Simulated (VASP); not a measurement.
Ho4S:

```
Ho S
1.0
     3.40225    0.00000    0.00000
    -1.70112    2.94643    0.00000
     0.00000    0.00000   10.93986
Ho S
4 1
Direct
  0.33333 0.66667 0.86586
  0.33333 0.66667 0.37680
  0.66667 0.33333 0.13414
  0.66667 0.33333 0.62320
  0.00000 0.00000 0.00000
```

The cell was generated, and may not be a known phase.

- Program: VASP 6.6.1
- Task: relaxation of cell and atoms
- Functional: PBE
- Potentials or basis: VASP PAW PBE potentials, release 64 (Ho_3, S), 4f in core
- Cutoff: 500 eV
- k mesh: 5 × 5 × 2
- Occupations: gaussian, width 0.2 eV
- Spin: no spin polarisation

At the start: pressure 24.4 GPa; volume 21.93 Å³/atom.

Q: Where does the relaxation end?

A: Over 7 steps the energy falls by 427.2 meV/atom and the volume is 28.12 Å³/atom (+28.2 %); space group P-3m1 (No. 164, to 0.1 Å) before and after.

Step by step:
| step | energy change (eV) | largest force (eV/Å) | pressure (GPa) | volume (Å³) |
| --- | --- | --- | --- | --- |
| 1 | 0.0000 | 2.6024 | 24.42 | 109.67 |
| 2 | -1.2294 | 0.4878 | -7.65 | 171.73 |
| 3 | -2.1136 | 0.3019 | -0.29 | 141.70 |
| 4 | -2.1138 | 0.3092 | -0.01 | 141.00 |
| 5 | -2.1245 | 0.2368 | 0.01 | 140.78 |
| 6 | -2.1319 | 0.1168 | 0.06 | 140.40 |
| 7 | -2.1361 | 0.0672 | -0.08 | 140.61 |

Final structure:
```cif
data_structure
_symmetry_space_group_name_H-M 'P 1'
_symmetry_Int_Tables_number 1
_cell_length_a 3.6726
_cell_length_b 3.6726
_cell_length_c 12.0376
_cell_angle_alpha 90.000
_cell_angle_beta 90.000
_cell_angle_gamma 120.000
_cell_volume 140.61
loop_
_atom_site_label
_atom_site_type_symbol
_atom_site_fract_x
_atom_site_fract_y
_atom_site_fract_z
_atom_site_occupancy
Ho1 Ho 0.33333 0.66667 0.85783 1
Ho2 Ho 0.33333 0.66667 0.38284 1
Ho3 Ho 0.66667 0.33333 0.14217 1
Ho4 Ho 0.66667 0.33333 0.61716 1
S1 S 0.00000 0.00000 0.00000 1
```

Caveat: the k points lie up to 0.40 Å⁻¹ apart in the final cell, too coarse for converged energies and pressures of a metal; the volume moved by over 15 % at a fixed basis, so the end points are rough; the run has no spin polarisation; the relaxation stopped at a loose force limit of 0.08 eV/Å, so its end isn't a converged minimum.

Run time: the PBE cell relaxation behind this (5 atoms in its input) took 2 min of wall time on one MPI rank of Intel Xeon 6975P-C (Granite Rapids). Launch command: `mpirun -np 1 vasp_std > vasp.out`. The host was shared with other jobs.
